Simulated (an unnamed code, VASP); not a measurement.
# NaCl: VASP beside the unnamed code

File POSCAR:

```
NaCl
1.0
    0.0000000000      2.8027319616      2.8027319616
    2.8027319616      0.0000000000      2.8027319616
    2.8027319616      2.8027319616      0.0000000000
Na Cl
1 1
Direct
    0.0000000000      0.0000000000      0.0000000000
    0.5000000000      0.5000000000      0.5000000000
```

The input INCAR.step1:

```
ALGO = Normal ; EDIFF = 1E-5
ENCUT = 1250 ; GGA = PE
GGA_COMPAT = False ; ISMEAR = -1
LASPH = True ; LCHARG = False
LREAL = False ; LWAVE = True
NBANDS = 15 ; NELM = 120
PREC = Accurate ; SIGMA = 0.5
```

The input INCAR.step2:

```
ALGO = Normal ; EDIFF = 1E-6
ENCUT = 1250 ; GGA_COMPAT = False
ISIF = 2 ; ISMEAR = -1
ISTART = 1 ; LASPH = True
LCHARG = True ; LELF = True
LMIXTAU = True ; LREAL = False
LVHAR = True ; LWAVE = False
METAGGA = R2SCAN ; NBANDS = 15
NELM = 120 ; PREC = Accurate
SIGMA = 0.5
```

The input KPOINTS:

```
k-points
0
Gamma
  6 6 6
```

Input for the unnamed code:

```yaml
crystal:
  lattice:
    - [0.0, 2.8027319616, 2.8027319616]
    - [2.8027319616, 0.0, 2.8027319616]
    - [2.8027319616, 2.8027319616, 0.0]
  atoms:
    - { symbol: Na, position: [0.0, 0.0, 0.0] }
    - { symbol: Cl, position: [0.5, 0.5, 0.5] }
kpoints:
  mp_grid: { grid: [6, 6, 6] }
hamiltonian:
  xc: r2scan
scf:
  occupations: { method: fermi_dirac, width: 0.5 }
  n_extra_bands: 4
output:
  forces: true
  stress: true
  eigenvalues: true
```

Alike in both runs: task single point; functional r2SCAN; k mesh 6 × 6 × 6; occupations fermi-dirac, width 0.5 eV; no spin polarisation.

```csv
,VASP,unnamed code
version,VASP 6.6.1,unnamed code
potentials or method,"VASP PAW PBE potentials, release 64 (Na_sv, Cl)",plane waves
plane-wave cutoff (eV),1250,500
valence electrons in the cell,16,16
```

```csv
,VASP,unnamed code,unnamed code less VASP
pressure (GPa),0.0,0.0,+0.06
```

VASP's potentials were made for PBE, not for r2SCAN. With one functional, cell and mesh, what is left measures potentials, basis and numerics.

How long it took:

|  | VASP | unnamed code |
| --- | --- | --- |
| wall time | not given | 1.1 s |
| run on | 1 core | 4 threads |
| processor | Intel Xeon Platinum 8259CL (Skylake/Cascade Lake) | Arm Neoverse N1 |
| launch command | `mpirun -np 1 vasp_std > vasp.out` | `dft run input.yaml --threads 4 --pin off --max-ram 3686MiB --backend cpu --events-out ev --progress --plain --runs-dir out` |

Each time is that of a single run on a shared host, so it is rough. A time includes anything else that the run computed. The unnamed code was a development build. These times show the scale of the cost.
